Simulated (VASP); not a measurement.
Input of a VASP 6.6.1 run:

The input INCAR:

```
  PREC = Accurate
  ENCUT = 500
  EDIFF = 1E-6
  ISMEAR = -1
  SIGMA = 0.02
  LREAL = F
  LASPH = T
  NELM = 120
  ALGO = Normal
  ISIF = 2
  LWAVE = F
  LCHARG = T
  LELF = T
  LVHAR = T
  NBANDS = 18
  GGA_COMPAT = F
```

File KPOINTS:

```
Automatic mesh
0
Gamma
  6 6 6
```

The input POSCAR:

```
PdS2
1.0
    0.0000000000      2.9779925134      2.9779925134
    2.9779925134      0.0000000000      2.9779925134
    2.9779925134      2.9779925134      0.0000000000
Pd S
1 2
Direct
    0.0000000000      0.0000000000      0.0000000000
    0.2500000000      0.2500000000      0.2500000000
    0.7500000000      0.7500000000      0.7500000000
```

Potentials or basis: VASP PAW LDA potentials, release 64 (Pd, S).

Command:

```sh
$ cat potpaw_LDA.64/Pd/POTCAR potpaw_LDA.64/S/POTCAR > POTCAR
$ mpirun -np 1 vasp_std > vasp.out
```

(1) Predict the band gap on the k mesh.

(2) Predict the pressure.

## Answers

(1) zero (bands 11 and 12 overlap by 0.50 eV).

(2) -7.0 GPa.

Caveat: the cell stands under tension; the structure was generated, so it needn't be the stable form of PdS2.

The LDA single point behind this (3 atoms in its input) needed 12 s of wall time on one MPI rank of Intel Xeon 8481C. The host was shared with other jobs.
